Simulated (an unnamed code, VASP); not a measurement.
Cd in VASP and in the unnamed code

INCAR

```
ALGO = Normal
EDIFF = 1E-6
ENCUT = 500
GGA = LIBXC
GGA_COMPAT = F
ISIF = 2
ISMEAR = 1
ISPIN = 2
LASPH = T
LCHARG = F
LIBXC1 = GGA_X_PBE_R
LIBXC2 = LDA_C_PW
LORBIT = 11
LREAL = F
LWAVE = F
MAGMOM = 0.5
NBANDS = 16
NELM = 200
PREC = Accurate
SIGMA = 0.15
```

The input KPOINTS:

```
k-points
0
Gamma
  10 10 10
```

POSCAR

```
Cd
1.0
   -1.8694155189      1.8694155189      1.8694155189
    1.8694155189     -1.8694155189      1.8694155189
    1.8694155189      1.8694155189     -1.8694155189
Cd
1
Direct
    0.0000000000      0.0000000000      0.0000000000
```

The input input.yaml:

```yaml
crystal:
  lattice:
    - [-1.8694155189, 1.8694155189, 1.8694155189]
    - [1.8694155189, -1.8694155189, 1.8694155189]
    - [1.8694155189, 1.8694155189, -1.8694155189]
  atoms:
    - { symbol: Cd, position: [0.0, 0.0, 0.0], spin: 0.5 }
kpoints:
  mp_grid: { grid: [10, 10, 10] }
  band_path:
    path:
      - [0.0, 0.0, 0.0]
      - [0.5, -0.5, 0.5]
      - [0.0, 0.0, 0.5]
      - [0.0, 0.0, 0.0]
      - [0.25, 0.25, 0.25]
      - [0.5, -0.5, 0.5]
    npoints: 10
scf:
  occupations: { method: methfessel_paxton, width: 0.15 }
hamiltonian:
  xc: { exchange: revpbe, correlation: lda }
  pseudopotentials:
    kind: all_electron
    lapw: { basis_error: 0.002 }
    relativity: none
magnetization:
  spin_polarized: true
output:
  forces: true
  stress: true
  eigenvalues: true
  fatbands: true
  dos: { projected: true, de: 0.1, e_range: [-10, 6] }
  populations: true
```

Change from the starting cell: volume scaled by 1.15.

Alike in both runs: functional revpbe exchange, lda correlation; k mesh 10 × 10 × 10; occupations methfessel-paxton of order 1, width 0.15 eV; collinear spin.

|  | VASP | unnamed code |
| --- | --- | --- |
| version | VASP 6.6.1 | unnamed code |
| potentials or method | VASP PAW PBE potentials, release 64 (Cd), cutoff 500 eV | all-electron LAPW, non-relativistic |
| task | single point | projected density of states |

```csv
,VASP,unnamed code,unnamed code less VASP
gap on the k mesh at the Fermi level (eV),none,none,-
pressure (GPa),5.1,4.6,-0.50
net moment per atom (μB),0.00,0.00,0.000
```

VASP's potentials were made for PBE, not for revpbe exchange, lda correlation. A gap of «none» marks a metal or a gap that the smearing closes. The unnamed code ran all-electron here, and VASP with PAW potentials.

How long it took:

- unnamed code: 8.9 s of wall time on 1 thread of an Intel Xeon Platinum 8488C (Sapphire Rapids), started by `dft run input.yaml --threads 1 --pin off --max-ram 2560MiB --backend cpu --events-out ev --progress --plain --runs-dir out`.

Each time is that of a single run on a shared host, so it is rough. A time includes anything else that the run computed. The unnamed code was a development build. These times show the scale of the cost.
